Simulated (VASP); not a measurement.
A run of VASP 6.6.1:

Contents of INCAR:

```
ALGO = Normal
EDIFF = 1E-6
ENCUT = 500
GGA = PS
GGA_COMPAT = F
ISIF = 2
ISMEAR = -1
LASPH = T
LCHARG = T
LELF = T
LREAL = F
LVHAR = T
LWAVE = F
NBANDS = 16
NELM = 120
PREC = Accurate
SIGMA = 0.03
```

File KPOINTS:

```
k-points
0
Gamma
  10 10 10
```

File POSCAR:

```
SbMo
1.0
    0.0000000000      2.7229356294      2.7229356294
    2.7229356294      0.0000000000      2.7229356294
    2.7229356294      2.7229356294      0.0000000000
Mo Sb
1 1
Direct
    0.0000000000      0.0000000000      0.0000000000
    0.5000000000      0.5000000000      0.5000000000
```

Potentials or basis: VASP PAW PBE potentials, release 64 (Mo_sv, Sb).

Run with:

```bash
$ cat potpaw_PBE.64/Mo_sv/POTCAR potpaw_PBE.64/Sb/POTCAR > POTCAR
$ mpirun -np 1 vasp_std > vasp.out
```

Hardware: 1 thread of Intel(R) Xeon(R) Processor (Emerald Rapids), with other jobs on the host.

Problem. How long does it take, and how much memory?

Solution. It took 44 s on 1 thread of Intel(R) Xeon(R) Processor (Emerald Rapids), on a shared host, peak memory 0.17 GiB. Counts: scf iterations 13, k points 47.
